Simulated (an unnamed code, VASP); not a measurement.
## SnO2: VASP beside the unnamed code

```
CELL_PARAMETERS angstrom
3.06210 0.00000 0.00000
-1.53105 2.65185 0.00000
0.00000 0.00000 28.88642
ATOMIC_POSITIONS crystal
Sn 0.33333 0.66667 0.31157
O 0.66667 0.33333 0.35337
O 0.66667 0.33333 0.26976
```

Alike in both runs: task single point; functional PBE; k mesh 3 × 3 × 1; no spin polarisation.

```csv
,VASP,unnamed code
version,VASP 6.6.1,unnamed code
potentials or method,"VASP PAW PBE potentials, release 64 (Sn_d, O)",plane waves
plane-wave cutoff (eV),520,420
occupations,"gaussian, width 0.01 eV",fixed
valence electrons in the cell,26,26
```

```csv
,VASP,unnamed code,unnamed code less VASP
gap on the k mesh at the Fermi level (eV),0.60,0.64,+0.035
rms of the force components (eV/Å),0.377,0.342,-0.0355
```

Atom by atom the forces differ by 0.036 eV/Å (rms over components).

The k mesh is coarse, so the values compare programs but aren't converged.

Time and hardware:

- unnamed code: 0.92 s of wall time on 4 threads of an Arm Neoverse V1, started by `dft run input.yaml --threads 4 --pin off --max-ram 4608MiB --backend cpu --events-out ev --progress --plain --runs-dir out`.

Each time is that of a single run on a shared host, so it is rough. A time includes anything else that the run computed. The unnamed code was a development build.
